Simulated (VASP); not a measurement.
C64O (a cell with a defect):

```xyz
65
Lattice="7.1076 0.0000 0.0000 0.0000 7.1076 0.0000 0.0000 0.0000 7.1076" Properties=species:S:1:pos:R:3 pbc="T T T"
C     0.0205    0.0192    0.0024
C     0.0275    0.0155    3.5456
C     7.0933    3.5806    7.0681
C     7.0616    3.6089    3.5273
C     3.5688    7.1066    0.0141
C     3.6514    7.0179    3.5827
C     3.5592    3.5530    7.1030
C     3.5432    3.5236    3.5544
C     0.8964    0.9273    0.9080
C     0.9246    0.8421    4.4980
C     0.8687    4.5404    0.8008
C     0.9055    4.4359    4.4248
C     4.4560    0.8977    0.8922
C     4.4908    0.8704    4.4659
C     4.4365    4.4520    0.8829
C     4.4487    4.4314    4.4314
C     1.7837    1.7883    0.0080
C     2.0164    1.5458    3.7932
C     1.7838    5.3683    7.0718
C     1.7861    5.3294    3.5506
C     5.3282    1.7868    7.0901
C     5.3418    1.7766    3.5562
C     5.3371    5.3389    7.1009
C     5.3439    5.3264    3.5424
C     2.6506    2.6898    0.8821
C     2.7529    2.6163    4.5491
C     2.6758    6.2297    0.8934
C     2.6982    6.1884    4.4580
C     6.1666    2.6895    0.8313
C     6.2345    2.6696    4.4264
C     6.2254    6.2477    0.8816
C     6.2435    6.2236    4.4329
C     1.8040    0.0030    1.8097
C     1.8044    7.0796    5.3612
C     1.7079    3.7055    1.6419
C     1.7934    3.5336    5.3315
C     5.3437    0.0074    1.7756
C     5.3662    7.1016    5.3380
C     5.3087    3.5674    1.7607
C     5.3393    3.5505    5.3175
C     2.8107    0.7448    2.7437
C     2.6903    0.8839    6.2503
C     2.6414    4.4477    2.6479
C     2.6752    4.4436    6.2158
C     6.2275    0.9176    2.6580
C     6.2412    0.9005    6.2199
C     6.1979    4.4790    2.6474
C     6.2207    4.4570    6.1933
C     7.0090    1.8354    1.6974
C     0.0256    1.7815    5.3245
C     7.1013    5.3702    1.7532
C     0.0189    5.3351    5.3155
C     3.5700    1.7611    1.8007
C     3.6197    1.7618    5.3916
C     3.5580    5.3287    1.7754
C     3.5702    5.3108    5.3334
C     0.6578    2.9053    2.4352
C     0.8950    2.6745    6.2176
C     0.9010    6.2292    2.6656
C     0.9086    6.2321    6.2156
C     4.4436    2.6624    2.6681
C     4.4681    2.6642    6.2308
C     4.4872    6.1899    2.6676
C     4.4578    6.2198    6.2221
O     1.6719    2.2217    2.7759
```

Base run:

- Program: VASP 6.6.1
- Functional: PBEsol
- Potentials or basis: VASP PAW PBE potentials, release 64 (C, O)
- Cutoff: 520 eV
- k mesh: 1 × 1 × 1, shifted
- Occupations: fermi-dirac, width 0.05 eV
- Spin: no spin polarisation

Its results: band gap on the k mesh 5.13 eV; pressure 13.5 GPa; largest force 0.243 eV/Å.

Question: The run is repeated on the same cell with these changes: functional from PBEsol to r2SCAN; cutoff from 520 eV to 580 eV. What comes out?

Answer: Band gap on the k mesh 5.62 eV; pressure 15.8 GPa; largest force 0.332 eV/Å.

Caveats: the PAW data sets were made with another functional, which shifts forces and pressure a little.

A k mesh can miss the band edges.

Wall-clock times with 65 atoms in the input: PBEsol single point, 80 s; r2SCAN single point, 4.2 min. They ran on one MPI rank of Intel Xeon 6975P-C (Granite Rapids). Launch command: `mpirun -np 1 vasp_std > vasp.out`. Each time covers all that its run computed. The hosts were shared with other jobs.
